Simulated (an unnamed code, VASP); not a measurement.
## Zn in VASP and in the unnamed code

```
Zn
1.0
     2.61436    0.00000    0.00000
    -1.30718    2.26410    0.00000
     0.00000    0.00000    4.87316
Zn
2
Cartesian
  0.0000 1.5094 1.2183
  1.3072 0.7547 3.6549
```

Alike in both runs: task single point; functional LDA; k mesh 18 × 18 × 10; occupations gaussian, width 0.1 eV; no spin polarisation.

|  | VASP | unnamed code |
| --- | --- | --- |
| version | VASP 6.6.1 | unnamed code |
| potentials or method | VASP PAW LDA potentials, release 64 (Zn), cutoff 500 eV | scalar-relativistic, plane waves, PAW |
| valence electrons in the cell | 24 | 24 |

|  | VASP | unnamed code | unnamed code less VASP |
| --- | --- | --- | --- |
| gap on the k mesh at the Fermi level (eV) | none | none | - |
| pressure (GPa) | -4.8 | -5.4 | -0.60 |
| traceless stress, the component that is largest in VASP (GPa) | 2.45 | 2.67 | +0.213 |

LDA's correlation is that of Perdew and Zunger in VASP and of Perdew and Wang (1992) in the unnamed code. A gap of «none» marks a metal or a gap that the smearing closes.

Run times:

- unnamed code: 1.8 s of wall time on 4 threads of an Intel Xeon Platinum 8259CL (Skylake/Cascade Lake), started by `dft run input.yaml --threads 4 --pin off --max-ram 10240MiB --backend cpu --events-out ev --progress --plain --runs-dir out`.

Each time is that of a single run on a host shared with other jobs, which can slow it. A run may also have computed things that aren't shown. The unnamed code was a development build.
